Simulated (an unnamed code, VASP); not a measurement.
## Two plane-wave programs on H4C2O

```
CELL_PARAMETERS angstrom
14.00000 0.00000 0.00000
0.00000 14.50000 0.00000
0.00000 0.00000 15.00000
ATOMIC_POSITIONS crystal
C 0.44364 0.49494 0.49812
C 0.54897 0.49904 0.51897
O 0.59623 0.43245 0.54014
H 0.41465 0.56273 0.48050
H 0.40511 0.46741 0.55615
H 0.43171 0.44651 0.44287
H 0.58331 0.56865 0.51397
```

Alike in both runs: functional PBE; dispersion D3(BJ); k mesh 1 × 1 × 1; occupations gaussian, width 0.005 eV; no spin polarisation.

The unnamed code relaxed the structure, and its values are those at the end. VASP's run is a single point on that final structure, the one shown.

```csv
,VASP,unnamed code
version,VASP 6.6.1,unnamed code
potentials or method,"VASP PAW PBE potentials, release 64 (C, O, H)","scalar-relativistic, plane waves, PAW"
plane-wave cutoff (eV),520,420
valence electrons in the cell,18,18
```

|  | VASP | unnamed code | unnamed code less VASP |
| --- | --- | --- | --- |
| gap on the k mesh at the Fermi level (eV) | 3.73 | 3.74 | +0.006 |
| rms of the force components (eV/Å) | 0.157 | 0.003 | -0.1540 |

One of these differences is far larger than is usual between the two programs; its cause wasn't traced.

Noted on VASP's run: the standard files for N, O and F lose accuracy on very short bonds.

How long it took:

- unnamed code: 23 s of wall time on 4 threads of an Arm Neoverse V1, started by `dft run input.yaml --threads 4 --pin off --max-ram 11264MiB --backend cpu --events-out ev --progress --plain --runs-dir out`.

Each run was timed once on a shared host, so it is rough. The unnamed code's time covers its whole relaxation, of 7 steps. The unnamed code was a development build. These times show the scale of the cost.
